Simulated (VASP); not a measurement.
# SiS5 (P6/mmm) in VASP: further runs

The runs below take SiS5 through relaxation of cell and atoms, single point, with PBE.

All numbers are computed with VASP 6.6.1; they aren't measurements. Logs are shortened: lines on timing, memory, paths and dates and some standing lists are left out, and cuts for length are marked.

### Step 1. The cell of the first run

Symmetry: P6/mmm, No. 191, hexagonal system. Conventional cell: a = 6.539 Å, b = 6.539 Å, c = 3.219 Å, α = 90.00°, β = 90.00°, γ = 120.00°. Within 4.2 Å of Si (site symmetry 6/mmm) lie 2 Si at 3.22 Å and 18 S at 3.64 to 3.78 Å. Within 3.3 Å of S (site symmetry -6m2) lie 8 S at 2.48 to 3.22 Å. Within 3.3 Å of S (site symmetry mmm) lie 10 S at 2.48 to 3.27 Å.

The cell was generated, and may not be a known phase.

### Step 2. Relaxation of cell and atoms, PBE

INCAR

```
SYSTEM = SiS5
PREC     = Accurate       ! precision mode
ENCUT    = 500            ! plane-wave cutoff, eV
EDIFF    = 1E-7           ! SCF threshold, eV
ISMEAR   = 0              ! smearing method
SIGMA    = 0.1            ! smearing width, eV
LREAL    = .False.        ! projectors in reciprocal space
LASPH    = .True.         ! aspherical terms in the spheres
NELM     = 120            ! most SCF steps
ALGO     = Normal         ! electronic algorithm
ISIF     = 3              ! what is computed and relaxed
LWAVE    = .False.        ! write WAVECAR
LCHARG   = .False.        ! write CHGCAR
GGA      = PE             ! functional
IBRION   = 2              ! ionic algorithm
NSW      = 90             ! ionic steps
EDIFFG   = -0.04          ! ionic threshold
GGA_COMPAT= .False.      
NELMIN   = 4
```

KPOINTS

```
regular mesh
0
Gamma
  3 3 6
  0 0 0
```

POSCAR

```
SiS5
1.0
    6.5394887839      0.0000000000      0.0000000000
   -3.2697443919      5.6633634146      0.0000000000
    0.0000000000      0.0000000000      3.2191231378
Si S
1 5
Direct
    0.0000000000      0.0000000000      0.0000000000
    0.3333333333      0.6666666667      0.0000000000
    0.6666666667      0.3333333333      0.0000000000
    0.5000000000      0.0000000000      0.5000000000
    0.5000000000      0.5000000000      0.5000000000
    0.0000000000      0.5000000000      0.5000000000
```

Potentials or basis: VASP PAW PBE potentials, release 64 (Si, S).

The run is started by

```
$ cat potpaw_PBE.64/Si/POTCAR potpaw_PBE.64/S/POTCAR > POTCAR
$ mpirun -np 1 vasp_std > vasp.out
```

OUTCAR:

```text
SYSTEM = SiS5
   PREC = Accurate
   ENCUT = 500
   EDIFF = 1E-7
   ISMEAR = 0
   LREAL = .False.
   LASPH = .True.
   NELM = 120
   ISIF = 3
   GGA = PE
   IBRION = 2
   NSW = 90
   EDIFFG = -0.04
   NELMIN = 4

 ion  position               nearest neighbor table
   1  0.000  0.000  0.000-
   2  0.333  0.667  0.000-   4 2.48   4 2.48   6 2.48   6 2.48   5 2.48   5 2.48
   3  0.667  0.333  0.000-   4 2.48   4 2.48   6 2.48   6 2.48   5 2.48   5 2.48
   4  0.500  0.000  0.500-   2 2.48   3 2.48   2 2.48   3 2.48
   5  0.500  0.500  0.500-   2 2.48   3 2.48   2 2.48   3 2.48
   6  0.000  0.500  0.500-   2 2.48   3 2.48   2 2.48   3 2.48

  LATTYP: Found a hexagonal cell.
 ALAT       =     6.5394887839
 C/A-ratio  =     0.4922591420

  Lattice vectors:

 A1 = (   6.5394887839,   0.0000000000,   0.0000000000)
 A2 = (  -3.2697443919,   5.6633634146,   0.0000000000)
 A3 = (   0.0000000000,   0.0000000000,   3.2191231378)

Analysis of symmetry for initial positions (statically):
=====================================================================
 Subroutine PRICEL returns:
 Original cell was already a primitive cell.

 Routine SETGRP: Setting up the symmetry group for a
 hexagonal supercell.

 Subroutine GETGRP returns: Found 24 space group operations
 (whereof 24 operations were pure point group operations)
 out of a pool of 24 trial point group operations.

The static configuration has the point symmetry D_6h.

Analysis of symmetry for dynamics (positions and initial velocities):
=====================================================================
 Subroutine PRICEL returns:
 Original cell was already a primitive cell.

 Routine SETGRP: Setting up the symmetry group for a
 hexagonal supercell.

 Subroutine GETGRP returns: Found 24 space group operations
 (whereof 24 operations were pure point group operations)
 out of a pool of 24 trial point group operations.

The dynamic configuration has the point symmetry D_6h.

 Subroutine INISYM returns: Found 24 space group operations
 (whereof 24 operations are pure point group operations),
 and found     1 'primitive' translations

----------------------------------------------------------------------------------------

                                     Primitive cell

  volume of cell :     119.2218

  direct lattice vectors                    reciprocal lattice vectors
     6.539488784  0.000000000  0.000000000     0.152917152  0.088286759  0.000000000
    -3.269744392  5.663363415  0.000000000     0.000000000  0.176573518  0.000000000
     0.000000000  0.000000000  3.219123138     0.000000000  0.000000000  0.310643600

  length of vectors
     6.539488784  6.539488784  3.219123138     0.176573518  0.176573518  0.310643600

  position of ions in fractional coordinates (direct lattice)
     0.000000000  0.000000000  0.000000000
     0.333333333  0.666666667  0.000000000
     0.666666667  0.333333333  0.000000000
     0.500000000  0.000000000  0.500000000
     0.500000000  0.500000000  0.500000000
     1.000000000  0.500000000  0.500000000

  ion indices of the primitive-cell ions
   primitive index   ion index
                 1           1
                 2           2
                 3           3
                 4           4
                 5           5
                 6           6

----------------------------------------------------------------------------------------

 KPOINTS: regular mesh

Automatic generation of k-mesh.
 Grid dimensions read from file:
 generate k-points for:    3    3    6

 Generating k-lattice:

  Cartesian coordinates                     Fractional coordinates (reciprocal lattice)
     0.050972384  0.029428920  0.000000000     0.333333333 -0.000000000  0.000000000
     0.000000000  0.058857839  0.000000000     0.000000000  0.333333333  0.000000000
     0.000000000  0.000000000  0.051773933     0.000000000  0.000000000  0.166666667

  Length of vectors
     0.058857839  0.058857839  0.051773933

  Shift w.r.t. Gamma in fractional coordinates (k-lattice)
     0.000000000  0.000000000  0.000000000

 Subroutine IBZKPT returns following result:
 ===========================================

 Found     12 irreducible k-points:

 Following reciprocal coordinates:
            Coordinates               Weight
  0.000000  0.000000  0.000000      1.000000
  0.333333 -0.000000  0.000000      6.000000
  0.333333  0.333333  0.000000      2.000000
  0.000000  0.000000  0.166667      2.000000
  0.333333 -0.000000  0.166667     12.000000
  0.333333  0.333333  0.166667      4.000000
  0.000000  0.000000  0.333333      2.000000
  0.333333 -0.000000  0.333333     12.000000
  0.333333  0.333333  0.333333      4.000000
  0.000000  0.000000  0.500000      1.000000
  0.333333 -0.000000  0.500000      6.000000
  0.333333  0.333333  0.500000      2.000000
   k-points           NKPTS =     12   k-points in BZ     NKDIM =     12   number of bands    NBANDS=     21
   number of dos      NEDOS =    301   number of ions     NIONS =      6
   total plane-waves  NPLWV =  55296
   dimension x,y,z NGX =    48 NGY =   48 NGZ =   24
   dimension x,y,z NGXF=    96 NGYF=   96 NGZF=   48
   ions per type =               1   5
   NGX,Y,Z   is equivalent  to a cutoff of  12.20, 12.20, 12.39 a.u.
   NGXF,Y,Z  is equivalent  to a cutoff of  24.40, 24.40, 24.79 a.u.
 SYSTEM =  SiS5
   PREC   = accura    normal or accurate (medium, high low for compatibility)
   ISTART =      0    job   : 0-new  1-cont  2-samecut
   ICHARG =      2    charge: 1-file 2-atom 10-const
   ISPIN  =      1    spin polarized calculation?
   LNONCOLLINEAR =      F non collinear calculations
   LSORBIT =      F    spin-orbit coupling
   LASPH  =      T    aspherical Exc in radial PAW
   ENCUT  =  500.0 eV  36.75 Ry    6.06 a.u.  11.92 11.92  5.87*2*pi/ulx,y,z
   NELM   =    120;   NELMIN=  4; NELMDL= -5     # of ELM steps
   EDIFF  = 0.1E-06   stopping-criterion for ELM
   LREAL  =      F    real-space projection
   EDIFFG = -.4E-01   stopping-criterion for IOM
   NSW    =     90    number of steps for IOM
   IBRION =      2    ionic relax: 0-MD 1-quasi-New 2-CG
   NFREE  =      1    steps in history (QN), initial steepest desc. (CG)
   ISIF   =      3    stress and relaxation
   ISYM   =      2    0-nonsym 1-usesym 2-fastsym
   POTIM  = 0.5000    time-step for ionic-motion
   TEBEG  =    0.0;   TEEND  =   0.0 temperature during run
   PSTRESS=    0.0 pullay stress
   NELECT =      34.0000    total number of electrons
   NUPDOWN=      -1.0000    fix difference up-down
   EMIN   =  10.00;   EMAX   =-10.00  energy-range for DOS
   EFERMI =   0.00;   METHOD = LEGACY
   ISMEAR =     0;   SIGMA  =   0.10  broadening in eV -4-tet -1-fermi 0-gaus
   EFERMI_NEDOS =   21; number of points for ismear=-14 and -15
   IALGO  =     38    algorithm
   IMIX   =      4    mixing-type and parameters
     AMIX     =   0.40;   BMIX     =  1.00
     AMIX_MAG =   1.60;   BMIX_MAG =  1.00
  volume/ion in A,a.u.               =      19.87       134.09
  Fermi-wavevector in a.u.,A,eV,Ry     =   1.077579  2.036329 15.798771  1.161177
  Thomas-Fermi vector in A             =   2.213495
   LORBIT       =      0    0 simple, 1 ext, 2 COOP (PROOUT), +10 PAW based schemes
   GGA     = PE    functional components
   LHFCALC =     F    Hartree Fock is set to
   AEXX    =    0.0000 exact exchange contribution
   IVDW    =     0    specifies the selected vdW correction
   LEPSILON=     F    determine dielectric tensor
   LRPA    =     F    only Hartree local field effects (RPA)
 conjugate gradient relaxation of ions
 non-spin polarized calculation
 Gauss-broadening in eV      SIGMA  =   0.10
  energy-cutoff  :      500.00
  volume of cell :      119.22
 maximum number of plane-waves:      3041
 NGX is ok and might be reduce to    48
   NGX = 23   NGY = 23   NGZ = 11

--------------------------------------- Ionic step        1  -------------------------------------------

 number of electron      33.9999999 magnetization

 Free energy of the ion-electron system (eV)
  ---------------------------------------------------
  ext. energy  EPLUGINS =         0.00000000
  ---------------------------------------------------
  free energy    TOTEN  =       -20.07455481 eV

  energy without entropy =      -20.05153142  energy(sigma->0) =      -20.06304311

------------------------ aborting loop because EDIFF is reached ----------------------------------------

  FORCE on cell =-STRESS in cart. coord.  units (eV):
  Direction    XX          YY          ZZ          XY          YZ          ZX
  --------------------------------------------------------------------------------------
  -------------------------------------------------------------------------------------
  Total       -0.1010605     -0.1010605     -1.2141032     -0.0000000     -0.0000000      0.0000000
  in kB       -1.3581142     -1.3581142    -16.3158750     -0.0000000     -0.0000000      0.0000000
  external PRESSURE =      -6.3440345 kB  Pullay stress =       0.0000000 kB
[... 105 lines left out ...]
  energy  without entropy=      -20.0579773395  energy(sigma->0) =      -20.07024365

--------------------------------------- Ionic step        4  -------------------------------------------

 number of electron      34.0000000 magnetization

 Free energy of the ion-electron system (eV)
  ---------------------------------------------------
  ext. energy  EPLUGINS =         0.00000000
  ---------------------------------------------------
  free energy    TOTEN  =       -20.08416110 eV

  energy without entropy =      -20.05935996  energy(sigma->0) =      -20.07176053

 E-fermi :   5.6725     XC(G=0):  -9.8639

 val. band max:        5.5935909395   @ k =   0.3333   0.3333   0.3333
 cond. band min:       5.7074152187   @ k =   0.3333   0.3333   0.0000
 fundamental gap:      0.1138242792
 Fermi energy:         5.6724908446

 k-point     1 :       0.0000    0.0000    0.0000
  band No.  band energies     occupation
      1     -11.5067      2.00000
      2      -9.2334      2.00000
      3      -7.9256      2.00000
      4      -7.9256      2.00000
      5      -3.1497      2.00000
      6      -1.6026      2.00000
[... 310 lines left out ...]
  FREE ENERGIE OF THE ION-ELECTRON SYSTEM (eV)
  ---------------------------------------------------
  free  energy   TOTEN  =       -20.0841611009 eV

  energy  without entropy=      -20.0593599566  energy(sigma->0) =      -20.07176053

 reached required accuracy - stopping structural energy minimisation
```

Wall time 65 s (1 thread of Intel Xeon (Emerald Rapids), shared host); peak memory 0.23 GiB.

Results:

| Quantity | Value |
| --- | --- |
| Free energy | -20.0842 eV |
| Relaxed volume | 19.64 Å³/atom |
| Relaxed cell | a = 6.552 Å, b = 6.552 Å, c = 3.170 Å, α = 90.00°, β = 90.00°, γ = 120.00° |
| Space group after relaxing (to 0.1 Å) | P6/mmm (No. 191) |
| Energy gained by relaxing | 1.6 meV/atom |
| Ionic steps | 4 |
| Pressure after relaxing | 0.1 GPa |
| Band gap on the k mesh | zero (bands 17 and 18 overlap by 1.76 eV) |

The path:
```csv
step,energy change (eV),largest force (eV/Å),pressure (GPa),volume (Å³)
1,0.0000,0.0000,-0.63,119.22
2,-0.0075,0.0000,0.08,117.87
3,-0.0080,0.0000,0.31,117.44
4,-0.0096,0.0000,0.12,117.86
```

Final structure:
```xyz
6
Lattice="6.5523 0.0000 0.0000 -3.2762 5.6745 0.0000 0.0000 0.0000 3.1699" Properties=species:S:1:pos:R:3 pbc="T T T"
Si   -3.2762    5.6745    0.0000
S     0.0000    3.7830    0.0000
S     3.2762    1.8915    0.0000
S     3.2762    0.0000    1.5850
S     1.6381    2.8372    1.5850
S    -1.6381    2.8372    1.5850
```

Caveat: the k points lie up to 0.37 Å⁻¹ apart in the final cell, too coarse for converged energies and pressures of a metal.

### Step 3. Relaxation of cell and atoms, PBE

This run uses another cell than the first one, of 17.88 Å³/atom.

INCAR

```
ALGO = Normal
EDIFF = 1E-7
EDIFFG = -0.04
ENCUT = 500
GGA = PE
GGA_COMPAT = False
IBRION = 2
ISIF = 3
ISMEAR = 0
LASPH = True
LCHARG = False
LREAL = False
LWAVE = False
NELM = 120
NELMIN = 4
NSW = 90
PREC = Accurate
SIGMA = 0.1
```

KPOINTS

```
k-points
0
Gamma
  6 6 4
```

Changes to POSCAR since step 2:

```diff
@@ -2,5 +2,5 @@
 1.0
-    6.5394887839      0.0000000000      0.0000000000
-   -3.2697443919      5.6633634146      0.0000000000
-    0.0000000000      0.0000000000      3.2191231378
+    5.5655208218      0.0000000000      0.0000000000
+   -2.7827604109      4.8198824170      0.0000000000
+    0.0000000000      0.0000000000      3.9994229498
 Si S
```

Potentials or basis: VASP PAW PBE potentials, release 64 (Si, S).

The run is started by

```
$ cat potpaw_PBE.64/Si/POTCAR potpaw_PBE.64/S/POTCAR > POTCAR
$ mpirun -np 1 vasp_std > vasp.out
```

It took 14 min on 1 thread of Intel Xeon (Emerald Rapids), shared host; peak memory 0.24 GiB.

It converged, with:

- Free energy: -19.4058 eV
- Relaxed volume: 21.62 Å³/atom
- Relaxed cell: a = 7.605 Å, b = 7.605 Å, c = 2.589 Å, α = 90.00°, β = 90.00°, γ = 120.00°
- Space group after relaxing (to 0.1 Å): P6/mmm (No. 191)
- Pressure after relaxing: 0.0 GPa
- Band gap on the k mesh: zero (bands 17 and 18 overlap by 2.16 eV)

Stress tensor (GPa, compression positive):
```
0.01 0.00 0.00
0.00 0.01 0.00
0.00 0.00 0.08
```

Final structure:
```
Si S
1.0
     7.60513    0.00000    0.00000
    -3.80257    6.58624    0.00000
     0.00000    0.00000    2.58945
Si S
1 5
Direct
  0.00000 0.00000 0.00000
  0.33333 0.66667 0.00000
  0.66667 0.33333 0.00000
  0.50000 0.00000 0.50000
  0.50000 0.50000 0.50000
  0.00000 0.50000 0.50000
```

Levels at points of the mesh, in eV from the Fermi level:
```tsv
k point	band 15	band 16	band 17	band 18	band 19	band 20
(0.00, 0.00, 0.00)	-0.24	-0.02	0.92	2.06	3.13	3.76
(0.50, 0.00, 0.00)	-0.07	1.16	1.49	1.85	2.04	2.87
(0.00, 0.00, 0.50)	-2.38	-2.38	-0.68	-0.68	-0.05	0.88
(0.50, 0.00, 0.50)	-0.98	-0.90	-0.76	-0.28	-0.26	-0.14
```

Caveat: the k points lie up to 0.61 Å⁻¹ apart in the final cell, too coarse for converged energies and pressures of a metal; the volume moved by over 15 % at a fixed basis, so the end points are rough.

### Step 4. Single point, PBE

This run uses another cell than the first one, of 23.72 Å³/atom.

INCAR

```
SYSTEM = SiS5
PREC     = Accurate       ! precision mode
ENCUT    = 500            ! plane-wave cutoff, eV
EDIFF    = 1E-6           ! SCF threshold, eV
ISMEAR   = 0              ! smearing method
SIGMA    = 0.1            ! smearing width, eV
LREAL    = .FALSE.        ! projectors in reciprocal space
LASPH    = .TRUE.         ! aspherical terms in the spheres
NELM     = 120            ! most SCF steps
ALGO     = Normal         ! electronic algorithm
ISIF     = 2              ! what is computed and relaxed
LWAVE    = .FALSE.        ! write WAVECAR
LCHARG   = .FALSE.        ! write CHGCAR
GGA      = PE             ! functional
NBANDS   = 26             ! bands
GGA_COMPAT= .FALSE.
```

KPOINTS

```
Automatic mesh
0
G
  3 3 4
  0 0 0
```

POSCAR

```
SiS5
1.0
    5.9116631400      0.0000000000      0.0000000000
   -2.9558315700      5.1196504600      0.0000000000
    0.0000000000      0.0000000000      4.7025584800
Si S
1 5
Direct
    0.0000000000      0.0000000000      0.0000000000
    0.3333333300      0.6666666700      0.0000000000
    0.6666666700      0.3333333300      0.0000000000
    0.5000000000      0.0000000000      0.5000000000
    0.5000000000      0.5000000000      0.5000000000
    0.0000000000      0.5000000000      0.5000000000
```

The run is started by

```
$ cat potpaw_PBE.64/Si/POTCAR potpaw_PBE.64/S/POTCAR > POTCAR
$ mpirun -np 1 vasp_std > vasp.out
```

It took 23 s on 1 thread of Intel Xeon 8481C, shared host; peak memory 0.26 GiB.

Results (log left out):

```
Free energy            : -17.6854 eV
Pressure               : -10.3 GPa
Band gap on the k mesh : zero (bands 17 and 18 overlap by 1.48 eV)
```

Stress tensor (GPa, compression positive):
```
 -8.98   0.00   0.00
  0.00  -8.98   0.00
  0.00   0.00 -13.05
```

Levels at points of the mesh, in eV from the Fermi level:
```csv
k point,band 13,band 14,band 15,band 16,band 17,band 18,band 19,band 20,band 21,band 22
"(0.00, 0.00, 0.00)",-2.23,-1.63,-1.63,-0.77,-0.77,0.61,0.61,0.66,0.67,2.41
"(0.00, 0.00, 0.50)",-2.27,-1.50,-1.23,-0.56,0.70,0.86,1.21,1.21,1.24,1.24
```

Caveat: the k points lie up to 0.41 Å⁻¹ apart, too coarse for converged energies and pressures of a metal.

### Step 5. Overview

| task | cell | k mesh | gap on the mesh (eV) | pressure (GPa) | relaxed volume (Å³/atom) |
| --- | --- | --- | --- | --- | --- |
| relaxation of cell and atoms | relaxed from a = 6.539, b = 6.539, c = 3.219 Å, angles 90.0, 90.0, 120.0°, 6 atoms | 3 × 3 × 6 | none | 0.1 | 19.64 |
| relaxation of cell and atoms | relaxed from a = 5.566, b = 5.566, c = 3.999 Å, angles 90.0, 90.0, 120.0°, 6 atoms | 6 × 6 × 4 | none | 0.0 | 21.62 |
| single point | a = 5.912, b = 5.912, c = 4.703 Å, angles 90.0, 90.0, 120.0°, 6 atoms | 3 × 3 × 4 | none | -10.3 | - |

Alike in all rows: level PBE; potentials or basis VASP PAW PBE potentials, release 64 (Si, S); no spin polarisation; cutoff (eV) 500; smearing gaussian 0.1 eV.

Caveats: all runs use coarse meshes; the volume moved by over 15 % at a fixed basis, so the end points are rough (at least some runs).

Absolute energies hang on the potentials; compare differences alone.

The gap in the log of VASP goes by the Fermi energy; the results here count the filled bands.